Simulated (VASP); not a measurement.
# Ta2N (P-31m) in VASP: a series of runs, part 2 of 2

VASP 6.6.1.

### Step 3. Relaxation of shape and atoms at fixed volume, LDA (13.23 Å³/atom)

This run uses another cell than the first one, of 13.23 Å³/atom.

File INCAR:

```
ALGO = Fast
EDIFF = 1E-7
EDIFFG = -0.01
ENCUT = 600
IBRION = 2
ISIF = 4
ISMEAR = 0
LASPH = T
LCHARG = F
LREAL = F
LWAVE = F
NELM = 100
NSW = 50
PREC = Accurate
SIGMA = 0.1
```

File KPOINTS:

```
k-points
0
Gamma
  9 9 8
```

File POSCAR:

```
Ta2N
1.0
    5.2806269790      0.0000000029      0.0000000000
   -2.6403134920      4.5731571102      0.0000000000
    0.0000000000      0.0000000000      4.9318308554
Ta N
6 3
Direct
    0.6669298478      0.6669298478      0.7526084312
    0.0000000000      0.3330701522      0.7526084312
    0.3330701522      0.0000000000      0.7526084312
    0.3330701522      0.3330701522      0.2473915688
    0.0000000000      0.6669298478      0.2473915688
    0.6669298478      0.0000000000      0.2473915688
    0.6666666667      0.3333333333      0.5000000000
    0.3333333333      0.6666666667      0.5000000000
    0.0000000000      0.0000000000      0.0000000000
```

Potentials or basis: VASP PAW LDA potentials, release 64 (Ta_pv, N).

Started as:

```console
cat potpaw_LDA.64/Ta_pv/POTCAR potpaw_LDA.64/N/POTCAR > POTCAR
mpirun -np 1 vasp_std > vasp.out
```

OUTCAR:

```text
EDIFF = 1E-7
   EDIFFG = -0.01
   ENCUT = 600
   IBRION = 2
   ISIF = 4
   ISMEAR = 0
   LASPH = T
   LREAL = F
   NELM = 100
   NSW = 50
   PREC = Accurate

 ion  position               nearest neighbor table
   1  0.667  0.667  0.753-   9 2.14   7 2.16   8 2.16   6 3.01   5 3.01   4 3.01   2 3.05   3 3.05
                             6 3.05   5 3.05   3 3.05   2 3.05   3 3.05   2 3.05   4 3.05
   2  0.000  0.333  0.753-   9 2.14   7 2.16   8 2.16   6 3.01   4 3.01   5 3.01   1 3.05   3 3.05
                             6 3.05   4 3.05   3 3.05   1 3.05   1 3.05   3 3.05   5 3.05
   3  0.333  0.000  0.753-   9 2.14   8 2.16   7 2.16   4 3.01   5 3.01   6 3.01   2 3.05   1 3.05
                             4 3.05   5 3.05   2 3.05   1 3.05   1 3.05   2 3.05   6 3.05
   4  0.333  0.333  0.247-   9 2.14   8 2.16   7 2.16   3 3.01   2 3.01   1 3.01   5 3.05   6 3.05
                             3 3.05   2 3.05   6 3.05   5 3.05   6 3.05   5 3.05   1 3.05
   5  0.000  0.667  0.247-   9 2.14   8 2.16   7 2.16   3 3.01   1 3.01   2 3.01   4 3.05   6 3.05
                             3 3.05   1 3.05   6 3.05   4 3.05   4 3.05   6 3.05   2 3.05
   6  0.667  0.000  0.247-   9 2.14   7 2.16   8 2.16   1 3.01   2 3.01   3 3.01   5 3.05   4 3.05
                             1 3.05   2 3.05   5 3.05   4 3.05   4 3.05   5 3.05   3 3.05
   7  0.667  0.333  0.500-   6 2.16   2 2.16   5 2.16   3 2.16   1 2.16   4 2.16
   8  0.333  0.667  0.500-   3 2.16   5 2.16   2 2.16   6 2.16   4 2.16   1 2.16
   9  0.000  0.000  0.000-   2 2.14   5 2.14   4 2.14   1 2.14   3 2.14   6 2.14

  LATTYP: Found a hexagonal cell.
 ALAT       =     5.2806269790
 C/A-ratio  =     0.9339479715

  Lattice vectors:

 A1 = (   5.2806269790,   0.0000000029,   0.0000000000)
 A2 = (  -2.6403134920,   4.5731571102,   0.0000000000)
 A3 = (   0.0000000000,   0.0000000000,   4.9318308554)

Analysis of symmetry for initial positions (statically):
=====================================================================
 Subroutine PRICEL returns:
 Original cell was already a primitive cell.

 Routine SETGRP: Setting up the symmetry group for a
 hexagonal supercell.

 Subroutine GETGRP returns: Found 12 space group operations
 (whereof 12 operations were pure point group operations)
 out of a pool of 24 trial point group operations.

The static configuration has the point symmetry D_3d.

Analysis of symmetry for dynamics (positions and initial velocities):
=====================================================================
 Subroutine PRICEL returns:
 Original cell was already a primitive cell.

 Routine SETGRP: Setting up the symmetry group for a
 hexagonal supercell.

 Subroutine GETGRP returns: Found 12 space group operations
 (whereof 12 operations were pure point group operations)
 out of a pool of 24 trial point group operations.

The dynamic configuration has the point symmetry D_3d.

 Subroutine INISYM returns: Found 12 space group operations
 (whereof 12 operations are pure point group operations),
 and found     1 'primitive' translations

----------------------------------------------------------------------------------------

                                     Primitive cell

  volume of cell :     119.0995

  direct lattice vectors                    reciprocal lattice vectors
     5.280626979  0.000000003  0.000000000     0.189371452  0.109333659  0.000000000
[... 80 lines left out ...]
  0.444444  0.111111  0.125000      6.000000
 [... further k-points ...]
   k-points           NKPTS =     81   k-points in BZ     NKDIM =     81   number of bands    NBANDS=     48
   number of dos      NEDOS =    301   number of ions     NIONS =      9
   total plane-waves  NPLWV =  70560
   dimension x,y,z NGX =    42 NGY =   42 NGZ =   40
   dimension x,y,z NGXF=    84 NGYF=   84 NGZF=   80
   ions per type =               6   3
   NGX,Y,Z   is equivalent  to a cutoff of  13.22, 13.22, 13.48 a.u.
   NGXF,Y,Z  is equivalent  to a cutoff of  26.45, 26.45, 26.97 a.u.
 SYSTEM =  unknown system
   PREC   = accura    normal or accurate (medium, high low for compatibility)
   ISTART =      0    job   : 0-new  1-cont  2-samecut
   ICHARG =      2    charge: 1-file 2-atom 10-const
   ISPIN  =      1    spin polarized calculation?
   LNONCOLLINEAR =      F non collinear calculations
   LSORBIT =      F    spin-orbit coupling
   LASPH  =      T    aspherical Exc in radial PAW
   ENCUT  =  600.0 eV  44.10 Ry    6.64 a.u.  10.55 10.55  9.85*2*pi/ulx,y,z
   NELM   =    100;   NELMIN=  2; NELMDL= -5     # of ELM steps
   EDIFF  = 0.1E-06   stopping-criterion for ELM
   LREAL  =      F    real-space projection
   EDIFFG = -.1E-01   stopping-criterion for IOM
   NSW    =     50    number of steps for IOM
   IBRION =      2    ionic relax: 0-MD 1-quasi-New 2-CG
   NFREE  =      1    steps in history (QN), initial steepest desc. (CG)
   ISIF   =      4    stress and relaxation
   ISYM   =      2    0-nonsym 1-usesym 2-fastsym
   POTIM  = 0.5000    time-step for ionic-motion
   TEBEG  =    0.0;   TEEND  =   0.0 temperature during run
   PSTRESS=    0.0 pullay stress
   NELECT =      81.0000    total number of electrons
   NUPDOWN=      -1.0000    fix difference up-down
   EMIN   =  10.00;   EMAX   =-10.00  energy-range for DOS
   EFERMI =   0.00;   METHOD = LEGACY
   ISMEAR =     0;   SIGMA  =   0.10  broadening in eV -4-tet -1-fermi 0-gaus
   EFERMI_NEDOS =   21; number of points for ismear=-14 and -15
   IALGO  =     68    algorithm
   IMIX   =      4    mixing-type and parameters
     AMIX     =   0.40;   BMIX     =  1.00
     AMIX_MAG =   1.60;   BMIX_MAG =  1.00
  volume/ion in A,a.u.               =      13.23        89.30
  Fermi-wavevector in a.u.,A,eV,Ry     =   1.439682  2.720604 28.200581  2.072684
  Thomas-Fermi vector in A             =   2.558510
   LORBIT       =      0    0 simple, 1 ext, 2 COOP (PROOUT), +10 PAW based schemes
   GGA     = CA    functional components
   LHFCALC =     F    Hartree Fock is set to
   AEXX    =    0.0000 exact exchange contribution
   IVDW    =     0    specifies the selected vdW correction
   LEPSILON=     F    determine dielectric tensor
   LRPA    =     F    only Hartree local field effects (RPA)
 conjugate gradient relaxation of ions
 non-spin polarized calculation
 RMM-DIIS sequential band-by-band and
 Gauss-broadening in eV      SIGMA  =   0.10
  energy-cutoff  :      600.00
  volume of cell :      119.10
 maximum number of plane-waves:      4015
 NGX is ok and might be reduce to    42

--------------------------------------- Ionic step        1  -------------------------------------------

 number of electron      80.9999995 magnetization

 Free energy of the ion-electron system (eV)
  ---------------------------------------------------
  ext. energy  EPLUGINS =         0.00000000
  ---------------------------------------------------
  free energy    TOTEN  =      -114.02737666 eV

  energy without entropy =     -114.01392911  energy(sigma->0) =     -114.02065288

------------------------ aborting loop because EDIFF is reached ----------------------------------------

  FORCE on cell =-STRESS in cart. coord.  units (eV):
  Direction    XX          YY          ZZ          XY          YZ          ZX
  --------------------------------------------------------------------------------------
  -------------------------------------------------------------------------------------
  Total       -5.5068452     -5.5068452     -5.6445189     -0.0000000     -0.0000000     -0.0000000
  in kB      -74.0804589    -74.0804589    -75.9325050     -0.0000000     -0.0000000     -0.0000000
  external PRESSURE =     -74.6978076 kB  Pullay stress =       0.0000000 kB
[... 116 lines left out ...]
--------------------------------------- Ionic step        4  -------------------------------------------

 number of electron      80.9999996 magnetization

 Free energy of the ion-electron system (eV)
  ---------------------------------------------------
  ext. energy  EPLUGINS =         0.00000000
  ---------------------------------------------------
  free energy    TOTEN  =      -114.02767050 eV

  energy without entropy =     -114.01446451  energy(sigma->0) =     -114.02106751

 E-fermi :   7.4318     XC(G=0): -13.1918

 val. band max:        7.4283375978   @ k =   0.4444   0.0000   0.1250
 cond. band min:       7.4529440539   @ k =  -0.2222   0.4444   0.1250
 fundamental gap:      0.0246064561
 Fermi energy:         7.4318186770

 k-point     1 :       0.0000    0.0000    0.0000
  band No.  band energies     occupation
      1     -28.1348      2.00000
      2     -27.7353      2.00000
      3     -27.5660      2.00000
      4     -27.5660      2.00000
      5     -27.5552      2.00000
      6     -27.5552      2.00000
[... 1213 lines left out ...]
     47       9.8121      0.00000
     48      10.3096      0.00000

 [... further k-points ...]
[... 5 lines left out ...]
  --------------------------------------------------------------------------------------
  -------------------------------------------------------------------------------------
  Total       -5.5290279     -5.5290279     -5.5164838     -0.0000000      0.0000000     -0.0000000
  in kB      -74.3788701    -74.3788701    -74.2101216     -0.0000000      0.0000000     -0.0000000
  external PRESSURE =     -74.3226206 kB  Pullay stress =       0.0000000 kB
[... 24 lines left out ...]
  FREE ENERGIE OF THE ION-ELECTRON SYSTEM (eV)
  ---------------------------------------------------
  free  energy   TOTEN  =      -114.0276705021 eV

  energy  without entropy=     -114.0144645142  energy(sigma->0) =     -114.02106751

 reached required accuracy - stopping structural energy minimisation
```

It took 42 min on 1 thread of Oxide Virtual Turin-like, shared host; peak memory 0.47 GiB.

What came out:

| Quantity | Value |
| --- | --- |
| Free energy | -114.0277 eV |
| Energy gained by relaxing | 0.0 meV/atom |
| Ionic steps | 4 |
| Pressure after relaxing | -7.4 GPa |
| Largest force after relaxing | 0.004 eV/Å |
| Band gap on the k mesh | zero (an odd number of electrons rules out a gap without spin polarisation) |

Forces in eV/Å, atoms in the order of the input:
```
Ta  -0.002 -0.003 -0.001
Ta  -0.002  0.003 -0.001
Ta   0.003  0.000 -0.001
Ta   0.002  0.003  0.001
Ta   0.002 -0.003  0.001
Ta  -0.003  0.000  0.001
N    0.000  0.000  0.000
N    0.000  0.000  0.000
N    0.000  0.000  0.000
```

Step by step:
```csv
step,energy change (eV),largest force (eV/Å),pressure (GPa),volume (Å³)
1,0.0000,0.0426,-7.47,119.10
2,-0.0002,0.0238,-7.43,119.10
3,-0.0003,0.0186,-7.44,119.10
4,-0.0003,0.0035,-7.43,119.10
```

Final structure:
```xyz
9
Lattice="5.2822 0.0000 0.0000 -2.6411 4.5745 0.0000 0.0000 0.0000 4.9289" Properties=species:S:1:pos:R:3 pbc="T T T"
Ta    1.7621    3.0521    3.7077
Ta   -0.8790    1.5225    3.7077
Ta   -0.8831    4.5745    3.7077
Ta    0.8790    1.5225    1.2211
Ta   -1.7621    3.0521    1.2211
Ta    3.5242    0.0000    1.2211
N     2.6411    1.5248    2.4644
N     0.0000    3.0497    2.4644
N    -2.6411    4.5745    0.0000
```

Levels at points of the mesh, in eV from the Fermi level:
| k point | band 38 | band 39 | band 40 | band 41 | band 42 | band 43 | band 44 | band 45 |
| --- | --- | --- | --- | --- | --- | --- | --- | --- |
| (0.00, 0.00, 0.00) | -0.85 | -0.47 | -0.47 | -0.36 | -0.15 | -0.15 | 0.67 | 0.67 |
| (0.00, 0.00, 0.50) | -1.71 | -1.39 | -1.39 | -0.98 | 0.59 | 0.59 | 0.79 | 2.05 |

Caveat: spin-orbit coupling is left out, which moves the levels of the heavy elements.

The gap in the log of VASP goes by the Fermi energy; the results here count the filled bands.